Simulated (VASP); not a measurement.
W4C4N: single point with PBE+D3(BJ)

The system is W4C4N, a slab with vacuum.

```
W C N
1.0
     5.79800    0.00000    0.00000
    -2.89900    5.02121    0.00000
     0.00000    0.00000   15.24560
W C N
8 8 2
Cartesian
  0.0000 0.0000 1.0000
  -0.0004 0.0006 3.8601
  -1.4495 2.5106 1.0000
  -1.4498 2.5107 3.8576
  2.8990 0.0000 1.0000
  2.8984 0.0004 3.8615
  1.4495 2.5106 1.0000
  1.4489 2.5107 3.8605
  1.4494 0.8370 2.3194
  1.4482 0.8375 4.9720
  0.0001 3.3475 2.3191
  -0.0018 3.3469 4.9707
  4.3484 0.8368 2.3189
  4.3484 0.8389 4.9709
  2.8988 3.3476 2.3181
  2.8985 3.3482 4.9680
  4.0852 3.3657 7.8685
  3.9521 2.3435 8.2588
```

| Quantity | Value |
| --- | --- |
| Program | VASP 6.6.1 |
| Task | single point |
| Functional | PBE |
| Dispersion | D3(BJ) |
| Potentials or basis | VASP PAW PBE potentials, release 64 (W_sv, C, N) |
| Cutoff | 520 eV |
| k mesh | 3 × 3 × 1 |
| Occupations | fermi-dirac, width 0.1 eV |
| Spin | no spin polarisation |
| Dipole correction | no |
| Further INCAR settings | LREAL = Auto; ALGO = Normal; EDIFF = 1e-06; NBANDS = 92 |

The largest force is 1.765 eV/Å. The band gap on the k mesh is zero (bands 77 and 78 overlap by 0.73 eV) and the dispersion energy per atom is -0.272 eV.

Forces on the atoms (eV/Å):
```
W    0.001  0.004 -0.056
W   -0.001  0.006 -0.040
W    0.000  0.000 -0.077
W    0.000  0.001 -0.042
W   -0.002  0.001 -0.043
W    0.001  0.000 -0.041
W   -0.002 -0.002 -0.053
W   -0.007 -0.003 -0.042
C    0.002 -0.001 -0.002
C    0.000  0.000  0.097
C    0.000  0.002  0.000
C    0.003  0.001  0.098
C   -0.002 -0.001  0.001
C    0.001 -0.002  0.098
C   -0.001  0.000  0.005
C    0.004 -0.003  0.102
N    0.214  1.638 -0.623
N   -0.210 -1.639  0.619
```

Levels at points of the mesh, in eV from the Fermi level:
```csv
k point,band 74,band 75,band 76,band 77,band 78,band 79,band 80,band 81
"(0.00, 0.00, 0.00)",0.09,0.09,0.29,0.29,0.29,1.05,1.17,1.17
```

Wall time 13 min on 1 thread of Intel(R) Xeon(R) Platinum 8559C (Emerald Rapids), with other jobs on the host, peak memory 0.62 GiB.

Caveat: the k points lie up to 0.42 Å⁻¹ apart, too coarse for converged energies and pressures of a metal; the standard files for N, O and F lose accuracy on very short bonds; there is no dipole correction, which matters where the two faces differ; spin-orbit coupling is left out, which moves the levels of the heavy elements.
